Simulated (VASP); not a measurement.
Input of a VASP 6.6.1 run:

Contents of POSCAR:

```
CoO
1.0
    0.0000000000      2.1315016600      2.1315016600
    2.1315016600      0.0000000000      2.1315016600
    2.1315016600      2.1315016600      0.0000000000
Co O
1 1
Direct
    0.0000000000      0.0000000000      0.0000000000
    0.5000000000      0.5000000000      0.5000000000
```

File INCAR.step1:

```
PREC = Accurate
ENCUT = 660
ISMEAR = 0
SIGMA = 0.05
LREAL = F
LASPH = T
NELM = 200
ISPIN = 2
MAGMOM = 3 0
LMAXMIX = 4
LDAU = T
LDAUTYPE = 2
LDAUL = 2 -1
LDAUU = 4 0
LDAUJ = 0 0
NBANDS = 18
GGA = PE
ALGO = Normal
EDIFF = 1E-5
LWAVE = T
LCHARG = F
GGA_COMPAT = F
```

Contents of INCAR.step2:

```
PREC = Accurate
ENCUT = 660
EDIFF = 1E-6
ISMEAR = 0
SIGMA = 0.05
LREAL = F
LASPH = T
NELM = 200
ALGO = Normal
ISIF = 2
LWAVE = F
LCHARG = T
ISPIN = 2
MAGMOM = 3 0
LORBIT = 11
LMAXMIX = 4
LDAU = T
LDAUTYPE = 2
LDAUL = 2 -1
LDAUU = 4 0
LDAUJ = 0 0
LDAUPRINT = 1
METAGGA = R2SCAN
LMIXTAU = T
LELF = T
LVHAR = T
NBANDS = 18
ISTART = 1
GGA_COMPAT = F
```

The input KPOINTS:

```
Automatic mesh
0
Gamma
  8 8 8
```

Potentials or basis: VASP PAW PBE potentials, release 64 (Co, O).

The run is started by

```bash
$ cat potpaw_PBE.64/Co/POTCAR potpaw_PBE.64/O/POTCAR > POTCAR
$ cp INCAR.step1 INCAR
$ mpirun -np 1 vasp_std > vasp.out
$ cp INCAR.step2 INCAR
$ mpirun -np 1 vasp_std > vasp.out
```

**Question.** Predict the pressure.

**Answer.** -8.0 GPa.

**Question.** Estimate the band gap on the k mesh.

**Answer.** Zero (filled and empty bands overlap).

**Question.** Estimate the site moments.

**Answer.** Co +2.80; O +0.22 μB.

Eigenvalues of the final occupation matrices:
| site | spin | trace | eigenvalues |
| --- | --- | --- | --- |
| site 1 d | 1 | 4.95 | 0.97 0.97 0.97 1.02 1.02 |
| site 1 d | 2 | 2.19 | 0.11 0.11 0.66 0.66 0.66 |

Caveat: the cell stands under tension; the PAW data sets were made with another functional, which shifts forces and pressure a little; a cell with one magnetic atom can't hold antiferromagnetic order, which such compounds often take. The state reached can hang on the start; a lower one may exist.

Time and hardware: the r2SCAN+U single point behind this (2 atoms in its input) took 4 min of wall time on one MPI rank of Intel Xeon 8481C. The host was shared with other jobs, which can slow a run.
